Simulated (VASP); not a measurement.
# AlAg (P1) in VASP: notebook

The runs below take AlAg through single point, with LDA.

All numbers are computed with VASP 6.6.1; they aren't measurements. Logs are shortened: lines on timing, memory, paths and dates and some standing lists are left out, and cuts for length are marked.

### Step 1. The cell of the first run

The typed cell holds 2 atoms: a = 2.926 Å, b = 2.926 Å, c = 4.428 Å, α = 90.00°, β = 90.00°, γ = 120.00°.

### Step 2. Single point, LDA

The input, INCAR:

```
SYSTEM = AlAg
PREC = Accurate
ENCUT = 520
EDIFF = 1E-7
ISMEAR = -1
SIGMA = 0.1
LREAL = .FALSE.
LASPH = .TRUE.
NELM = 60
ALGO = Normal
ISIF = 2
LWAVE = .FALSE.
LCHARG = .TRUE.
GGA = CA
LELF = .TRUE.
LVHAR = .TRUE.
NBANDS = 14
```

The input, KPOINTS:

```
regular mesh
0
G
  7 7 4
  0 0 0
```

The input, POSCAR:

```
AlAg
1.0
    2.9263865500      0.0000000000      0.0000000000
   -1.4631932800      2.5343251000      0.0000000000
    0.0000000000      0.0000000000      4.4276044300
Al Ag
1 1
Direct
   -0.0051008114     -0.0288381081      0.5088321896
    0.6712669575      0.2852360335      0.0048649109
```

Potentials or basis: VASP PAW LDA potentials, release 64 (Al, Ag).

The run is started by

```console
> cat potpaw_LDA.64/Al/POTCAR potpaw_LDA.64/Ag/POTCAR > POTCAR
> mpirun -np 1 vasp_std > vasp.out
```

OUTCAR:

```text
SYSTEM = AlAg
   PREC = Accurate
   ENCUT = 520
   EDIFF = 1E-7
   ISMEAR = -1
   LREAL = .FALSE.
   LASPH = .TRUE.
   NELM = 60
   ISIF = 2
   GGA = CA

 ion  position               nearest neighbor table
   1  0.995  0.971  0.509-   2 2.73   2 2.76   2 2.79   2 2.80   2 2.81   2 2.83
   2  0.671  0.285  0.005-   1 2.73   1 2.76   1 2.79   1 2.80   1 2.81   1 2.83

  LATTYP: Found a hexagonal cell.
 ALAT       =     2.9263865500
 C/A-ratio  =     1.5129937055

  Lattice vectors:

 A1 = (   2.9263865500,   0.0000000000,   0.0000000000)
 A2 = (  -1.4631932800,   2.5343251000,   0.0000000000)
 A3 = (   0.0000000000,   0.0000000000,   4.4276044300)

Analysis of symmetry for initial positions (statically):
=====================================================================
 Subroutine PRICEL returns:
 Original cell was already a primitive cell.

 Routine SETGRP: Setting up the symmetry group for a
 hexagonal supercell.

 Subroutine GETGRP returns: Found  1 space group operations
 (whereof  1 operations were pure point group operations)
 out of a pool of 24 trial point group operations.

The static configuration has the point symmetry C_1 .

Analysis of symmetry for dynamics (positions and initial velocities):
=====================================================================
 Subroutine PRICEL returns:
 Original cell was already a primitive cell.

 Routine SETGRP: Setting up the symmetry group for a
 hexagonal supercell.

 Subroutine GETGRP returns: Found  1 space group operations
 (whereof  1 operations were pure point group operations)
 out of a pool of 24 trial point group operations.

The dynamic configuration has the point symmetry C_1 .

 Subroutine INISYM returns: Found  1 space group operations
 (whereof  1 operations are pure point group operations),
 and found     1 'primitive' translations

----------------------------------------------------------------------------------------

                                     Primitive cell

  volume of cell :      32.8370

  direct lattice vectors                    reciprocal lattice vectors
     2.926386550  0.000000000  0.000000000     0.341718356  0.197291185  0.000000000
    -1.463193280  2.534325100  0.000000000     0.000000000  0.394582368  0.000000000
     0.000000000  0.000000000  4.427604430     0.000000000  0.000000000  0.225855768

  length of vectors
     2.926386550  2.926386558  4.427604430     0.394582369  0.394582368  0.225855768

  position of ions in fractional coordinates (direct lattice)
     0.994899189  0.971161892  0.508832190
     0.671266958  0.285236033  0.004864911

  ion indices of the primitive-cell ions
   primitive index   ion index
                 1           1
                 2           2

----------------------------------------------------------------------------------------

 KPOINTS: regular mesh

Automatic generation of k-mesh.
 Grid dimensions read from file:
 generate k-points for:    7    7    4

 Generating k-lattice:

  Cartesian coordinates                     Fractional coordinates (reciprocal lattice)
     0.048816908  0.028184455  0.000000000     0.142857143  0.000000000  0.000000000
     0.000000000  0.056368910  0.000000000     0.000000000  0.142857143  0.000000000
     0.000000000  0.000000000  0.056463942     0.000000000  0.000000000  0.250000000

  Length of vectors
     0.056368910  0.056368910  0.056463942

  Shift w.r.t. Gamma in fractional coordinates (k-lattice)
     0.000000000  0.000000000  0.000000000

 Subroutine IBZKPT returns following result:
 ===========================================

 Found     99 irreducible k-points:

 Following reciprocal coordinates:
            Coordinates               Weight
  0.000000  0.000000  0.000000      1.000000
  0.142857 -0.000000  0.000000      2.000000
  0.000000  0.142857  0.000000      2.000000
 -0.142857  0.142857  0.000000      2.000000
  0.285714 -0.000000  0.000000      2.000000
  0.000000  0.285714  0.000000      2.000000
[... 16 lines left out ...]
  0.285714  0.285714  0.000000      2.000000
 -0.285714 -0.428571  0.000000      2.000000
 [... further k-points ...]
   k-points           NKPTS =     99   k-points in BZ     NKDIM =     99   number of bands    NBANDS=     14
   number of dos      NEDOS =    301   number of ions     NIONS =      2
   total plane-waves  NPLWV =  20736
   dimension x,y,z NGX =    24 NGY =   24 NGZ =   36
   dimension x,y,z NGXF=    48 NGYF=   48 NGZF=   72
   ions per type =               1   1
   NGX,Y,Z   is equivalent  to a cutoff of  13.63, 13.63, 13.52 a.u.
   NGXF,Y,Z  is equivalent  to a cutoff of  27.27, 27.27, 27.03 a.u.
 SYSTEM =  AlAg
   PREC   = accura    normal or accurate (medium, high low for compatibility)
   ISTART =      0    job   : 0-new  1-cont  2-samecut
   ICHARG =      2    charge: 1-file 2-atom 10-const
   ISPIN  =      1    spin polarized calculation?
   LNONCOLLINEAR =      F non collinear calculations
   LSORBIT =      F    spin-orbit coupling
   LASPH  =      T    aspherical Exc in radial PAW
   ENCUT  =  520.0 eV  38.22 Ry    6.18 a.u.   5.44  5.44  8.23*2*pi/ulx,y,z
   NELM   =     60;   NELMIN=  2; NELMDL= -5     # of ELM steps
   EDIFF  = 0.1E-06   stopping-criterion for ELM
   LREAL  =      F    real-space projection
   EDIFFG = 0.1E-05   stopping-criterion for IOM
   NSW    =      0    number of steps for IOM
   IBRION =     -1    ionic relax: 0-MD 1-quasi-New 2-CG
   NFREE  =      0    steps in history (QN), initial steepest desc. (CG)
   ISIF   =      2    stress and relaxation
   ISYM   =      2    0-nonsym 1-usesym 2-fastsym
   POTIM  = 0.5000    time-step for ionic-motion
   TEBEG  =    0.0;   TEEND  =   0.0 temperature during run
   PSTRESS=    0.0 pullay stress
   NELECT =      14.0000    total number of electrons
   NUPDOWN=      -1.0000    fix difference up-down
   EMIN   =  10.00;   EMAX   =-10.00  energy-range for DOS
   EFERMI =   0.00;   METHOD = LEGACY
   ISMEAR =    -1;   SIGMA  =   0.10  broadening in eV -4-tet -1-fermi 0-gaus
   EFERMI_NEDOS =   21; number of points for ismear=-14 and -15
   IALGO  =     38    algorithm
   IMIX   =      4    mixing-type and parameters
     AMIX     =   0.40;   BMIX     =  1.00
     AMIX_MAG =   1.60;   BMIX_MAG =  1.00
  volume/ion in A,a.u.               =      16.42       110.80
  Fermi-wavevector in a.u.,A,eV,Ry     =   1.232149  2.328424 20.656245  1.518191
  Thomas-Fermi vector in A             =   2.366931
   LORBIT       =      0    0 simple, 1 ext, 2 COOP (PROOUT), +10 PAW based schemes
   GGA     = CA    functional components
   LHFCALC =     F    Hartree Fock is set to
   AEXX    =    0.0000 exact exchange contribution
   IVDW    =     0    specifies the selected vdW correction
   LEPSILON=     F    determine dielectric tensor
   LRPA    =     F    only Hartree local field effects (RPA)
 non-spin polarized calculation
  energy-cutoff  :      520.00
  volume of cell :       32.84
 maximum number of plane-waves:       910
 NGX is ok and might be reduce to    24
   NGX = 11   NGY = 11   NGZ = 17

 number of electron      13.9999998 magnetization

 Free energy of the ion-electron system (eV)
  ---------------------------------------------------
  ext. energy  EPLUGINS =         0.00000000
  ---------------------------------------------------
  free energy    TOTEN  =        -8.08210644 eV

  energy without entropy =       -8.06226619  energy(sigma->0) =       -8.07218631

 E-fermi :   8.8454     XC(G=0): -11.5893

 val. band max:        8.7316841981   @ k =  -0.4286   0.4286   0.5000
 cond. band min:       8.9200340344   @ k =   0.0000   0.2857   0.0000
 fundamental gap:      0.1883498363
 Fermi energy:         8.8453578149

 k-point     1 :       0.0000    0.0000    0.0000
  band No.  band energies     occupation
      1      -1.5812      2.00000
      2       1.8910      2.00000
      3       3.1756      2.00000
      4       3.1830      2.00000
      5       3.9365      2.00000
      6       3.9771      2.00000
      7       6.0684      2.00000
      8       9.0231      0.28914
      9      19.6098      0.00000
     10      19.7359      0.00000
     11      20.5515      0.00000
     12      20.6250      0.00000
     13      21.4844      0.00000
     14      24.6540      0.00000

 k-point     2 :       0.1429   -0.0000    0.0000
  band No.  band energies     occupation
      1      -1.1070      2.00000
      2       2.1656      2.00000
      3       3.0429      2.00000
      4       3.3810      2.00000
      5       3.4462      2.00000
      6       3.8901      2.00000
      7       7.0405      2.00000
      8       9.2775      0.02621
      9      15.6600      0.00000
     10      17.5962      0.00000
     11      19.6194      0.00000
     12      22.1754      0.00000
     13      23.3995      0.00000
     14      23.6684      0.00000

 k-point     3 :       0.0000    0.1429    0.0000
  band No.  band energies     occupation
      1      -1.1074      2.00000
      2       2.1646      2.00000
      3       3.0430      2.00000
      4       3.3898      2.00000
      5       3.4473      2.00000
      6       3.8832      2.00000
      7       7.0372      2.00000
      8       9.2765      0.02648
      9      15.6679      0.00000
     10      17.5878      0.00000
     11      19.6232      0.00000
     12      22.1606      0.00000
     13      23.4010      0.00000
     14      23.6562      0.00000
[... 324 lines left out ...]
 k-point    23 :       0.2857    0.2857    0.0000
  band No.  band energies     occupation
      1       2.4884      2.00000
      2       2.5582      2.00000
      3       2.7023      2.00000
      4       3.0253      2.00000
      5       3.1839      2.00000
      6       6.0620      2.00000
      7       8.4828      1.94810
      8       8.6528      1.74558
      9      12.6648      0.00000
     10      13.9103      0.00000
     11      15.6038      0.00000
     12      17.4363      0.00000
     13      17.5176      0.00000
     14      17.8097      0.00000

 k-point    24 :      -0.2857   -0.4286    0.0000
  band No.  band energies     occupation
      1       2.4909      2.00000
      2       2.5261      2.00000
      3       2.7024      2.00000
      4       3.0624      2.00000
      5       3.1823      2.00000
      6       6.0560      2.00000
      7       8.4737      1.95252
      8       8.6517      1.74795
      9      12.7374      0.00000
     10      13.9114      0.00000
     11      15.5146      0.00000
     12      17.4506      0.00000
     13      17.4877      0.00000
     14      17.8503      0.00000

 [... further k-points ...]

------------------------ aborting loop because EDIFF is reached ----------------------------------------

  FORCE on cell =-STRESS in cart. coord.  units (eV):
  Direction    XX          YY          ZZ          XY          YZ          ZX
  --------------------------------------------------------------------------------------
  -------------------------------------------------------------------------------------
  Total       -0.6540926     -0.6596225     -1.5029307     -0.0038233      0.0080895     -0.0101853
  in kB      -31.9144209    -32.1842356    -73.3308475     -0.1865439      0.3947045     -0.4969595
  external PRESSURE =     -45.8098347 kB  Pullay stress =       0.0000000 kB

 VOLUME and BASIS-vectors are now :
 -----------------------------------------------------------------------------
  energy-cutoff  :      520.00
  volume of cell :       32.84
      direct lattice vectors                 reciprocal lattice vectors
     2.926386550  0.000000000  0.000000000     0.341718356  0.197291185  0.000000000
    -1.463193280  2.534325100  0.000000000     0.000000000  0.394582368  0.000000000
     0.000000000  0.000000000  4.427604430     0.000000000  0.000000000  0.225855768

 POSITION                                       TOTAL-FORCE (eV/Angst)
 -----------------------------------------------------------------------------------
      1.49046      2.46124      2.25291         0.073657     -0.058422     -0.080403
      1.54703      0.72288      0.02154        -0.073657      0.058422      0.080403
 -----------------------------------------------------------------------------------
    total drift:                               -0.000047      0.000025     -0.000099

  FREE ENERGIE OF THE ION-ELECTRON SYSTEM (eV)
  ---------------------------------------------------
  free  energy   TOTEN  =        -8.0821064387 eV

  energy  without entropy=       -8.0622661888  energy(sigma->0) =       -8.07218631
```

Wall time 63 s (1 thread of Intel Xeon 8259CL, shared host); peak memory 0.17 GiB.

Results:

```yaml
Free_energy: -8.0821 eV
Pressure: -4.6 GPa
Largest_force: 0.124 eV/Å
Band_gap_on_the_k_mesh: zero (band 7 reaches 9.41 eV, above the bottom of band 8 at 8.21 eV)
```

Forces in eV/Å, atoms in the order of the input:
```
Al   0.074 -0.058 -0.080
Ag  -0.074  0.058  0.080
```

### Step 3. Single point, LDA

The input, INCAR:

```
PREC = Accurate ; ENCUT = 520
EDIFF = 1E-6 ; ISMEAR = -1
SIGMA = 0.1 ; LREAL = F
LASPH = T ; NELM = 80
ALGO = Normal ; ISIF = 2
LWAVE = F ; LCHARG = T
LELF = T ; LVHAR = T
NBANDS = 14
```

The input, KPOINTS:

```
Automatic mesh
0
Gamma
  7 7 4
```

The input, POSCAR:

```
AlAg
1.0
    2.9263865500      0.0000000000      0.0000000000
   -1.4631932800      2.5343251000      0.0000000000
    0.0000000000      0.0000000000      4.4276044300
Al Ag
1 1
Direct
   -0.0028846487     -0.0322669628      0.5093787509
    0.6690505768      0.2886653452      0.0043224440
```

Potentials or basis: VASP PAW LDA potentials, release 64 (Al, Ag).

The run is started by

```console
> cat potpaw_LDA.64/Al/POTCAR potpaw_LDA.64/Ag/POTCAR > POTCAR
> mpirun -np 1 vasp_std > vasp.out
```

Wall time 47 s (1 thread of Intel Xeon 8259CL, shared host); peak memory 0.17 GiB.

It converged, with:

```
Free energy            : -8.0838 eV
Pressure               : -4.6 GPa
Largest force          : 0.116 eV/Å
Band gap on the k mesh : zero (band 7 reaches 9.41 eV, above the bottom of band 8 at 8.22 eV)
```

Forces on the atoms (eV/Å):
```
Al   0.042 -0.037 -0.102
Ag  -0.042  0.037  0.102
```

Stress tensor (GPa, compression positive):
```
-3.17 -0.01 -0.04
-0.01 -3.18  0.03
-0.04  0.03 -7.33
```

Levels at points of the mesh, in eV from the Fermi level:
```csv
k point,band 3,band 4,band 5,band 6,band 7,band 8,band 9,band 10,band 11,band 12
"(0.00, 0.00, 0.00)",-5.67,-5.67,-4.90,-4.88,-2.78,0.18,10.78,10.86,11.73,11.78
"(0.00, 0.00, 0.50)",-6.04,-5.67,-5.66,-4.94,-4.91,6.58,9.44,11.19,11.24,12.35
```
